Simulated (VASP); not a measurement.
# MgS: relaxation of cell and atoms with LDA

MgS:

```
Mg S
1.0
     0.00000    2.61513    2.61513
     2.61513    0.00000    2.61513
     2.61513    2.61513    0.00000
Mg S
1 1
Direct
  0.00000 0.00000 0.00000
  0.50000 0.50000 0.50000
```

| Quantity | Value |
| --- | --- |
| Program | VASP 6.6.1 |
| Task | relaxation of cell and atoms |
| Functional | LDA |
| Potentials or basis | VASP PAW LDA potentials, release 64 (Mg, S) |
| Cutoff | 600 eV |
| k mesh | 8 × 8 × 8 |
| Occupations | gaussian, width 0.01 eV |
| Spin | no spin polarisation |
| Dipole correction | no |
| Further INCAR settings | ALGO = Normal; EDIFF = 1e-07; IBRION = 2; EDIFFG = -0.001; NSW = 80; ISIF = 3 |

```
Relaxed volume                        : 16.75 Å³/atom
Relaxed cell                          : a = 3.619 Å, b = 3.619 Å, c = 3.619 Å, α = 60.00°, β = 60.00°, γ = 60.00°
Space group after relaxing (to 0.1 Å) : Fm-3m (No. 225)
Energy gained by relaxing             : 18.1 meV/atom
Ionic steps                           : 3
Pressure after relaxing               : 0.0 GPa
Band gap on the k mesh                : 2.66 eV (least direct gap 3.90 eV)
```

Step by step:
| step | energy change (eV) | largest force (eV/Å) | pressure (GPa) | volume (Å³) |
| --- | --- | --- | --- | --- |
| 1 | 0.0000 | 0.0000 | -4.85 | 35.77 |
| 2 | -0.0343 | 0.0000 | 1.25 | 33.04 |
| 3 | -0.0361 | 0.0000 | 0.01 | 33.51 |

Final structure:
```
Mg S
1.0
     0.00000    2.55884    2.55884
     2.55884    0.00000    2.55884
     2.55884    2.55884    0.00000
Mg S
1 1
Direct
  0.00000 0.00000 0.00000
  0.50000 0.50000 0.50000
```

Levels at points of the mesh, in eV from the valence-band top:
| k point | band 1 | band 2 | band 3 | band 4 | band 5 | band 6 | band 7 | band 8 |
| --- | --- | --- | --- | --- | --- | --- | --- | --- |
| (0.00, 0.00, 0.00) | -12.94 | 0.00 | 0.00 | 0.00 | 3.90 | 7.80 | 7.80 | 7.80 |
| (0.50, 0.00, 0.00) | -11.47 | -5.18 | -0.65 | -0.65 | 4.45 | 6.80 | 6.80 | 10.38 |
| (0.50, 0.50, 0.00) | -11.05 | -4.52 | -1.82 | -1.82 | 2.66 | 4.09 | 12.29 | 12.89 |

Wall time 38 s on 1 thread of Intel Xeon 8259CL, on a shared host, peak memory 0.16 GiB.

A k mesh can miss the band edges.
